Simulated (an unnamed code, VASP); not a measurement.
**Two plane-wave programs on NaCl**

```
CELL_PARAMETERS angstrom
0.00000 2.73220 2.73220
2.73220 0.00000 2.73220
2.73220 2.73220 0.00000
ATOMIC_POSITIONS crystal
Na 0.00000 0.00000 0.00000
Cl 0.50000 0.50000 0.50000
```

Alike in both runs: functional LDA; k mesh 8 × 8 × 8; occupations gaussian, width 0.02 eV; no spin polarisation.

The unnamed code relaxed the structure, and its values are those at the end. VASP's run is a single point on that final structure, the one shown.

```csv
,VASP,unnamed code
version,VASP 6.6.1,unnamed code
potentials or method,"VASP PAW LDA potentials, release 64 (Na_pv, Cl)","scalar-relativistic, plane waves, PAW"
plane-wave cutoff (eV),520,420
valence electrons in the cell,14,16
```

The unnamed code gave:

```
gap on the k mesh at the Fermi level (eV) : 5.07
least direct gap on the mesh (eV)         : 5.07
pressure (GPa)                            : 0.0
```

Estimate VASP's values.

gap on the k mesh at the Fermi level (eV): 5.08; least direct gap on the mesh (eV): 5.08; pressure (GPa): 0.0.

LDA's correlation is that of Perdew and Zunger in VASP and of Perdew and Wang (1992) in the unnamed code. VASP's potentials hold 14 valence electrons a cell and the unnamed code's 16, so a difference there can come from the potentials and not from the codes.

Cost of the runs:

- unnamed code: 6.1 s of wall time on 1 thread of an Arm Neoverse V1, started by `dft run input.yaml --threads 1 --pin off --max-ram 2560MiB --backend cpu --events-out ev --progress --plain --runs-dir out`.

Each run was timed once on a host shared with other jobs, which can slow it. The unnamed code's time covers its whole relaxation, of 5 steps. The unnamed code was a development build.
